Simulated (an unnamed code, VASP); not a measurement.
## Ta: VASP beside the unnamed code

```xyz
3
Lattice="4.6735 0.0000 0.0000 -2.3368 4.0474 0.0000 0.0000 0.0000 2.8649" Properties=species:S:1:pos:R:3 pbc="T T T"
Ta    0.0000    0.0000    0.0000
Ta    0.0000    2.6983    1.4324
Ta    2.3368    1.3491    1.4324
```

Alike in both runs: task relaxation of cell and atoms; functional PBEsol; k mesh 8 × 8 × 11; occupations fermi-dirac, width 0.1 eV; no spin polarisation.

```csv
,VASP,unnamed code
version,VASP 6.6.1,unnamed code
potentials or method,"VASP PAW PBE potentials, release 64 (Ta_pv)","plane waves (420 eV) with PAW, scalar-relativistic"
plane-wave cutoff (eV),600,420
valence electrons in the cell,33,39
```

```csv
,VASP,unnamed code,unnamed code less VASP
relaxed volume (Å³/atom),18.02,18.00,-0.020
relaxed length of the cell vector where the two differ most in proportion (Å),2.700,2.699,-0.0013
```

VASP's potentials were made for PBE, not for PBEsol, and the unnamed code warns of the same on its side. VASP's potentials hold 33 valence electrons a cell and the unnamed code's 39, so a difference there can come from the potentials and not from the codes.

Neither program's run includes spin-orbit coupling.
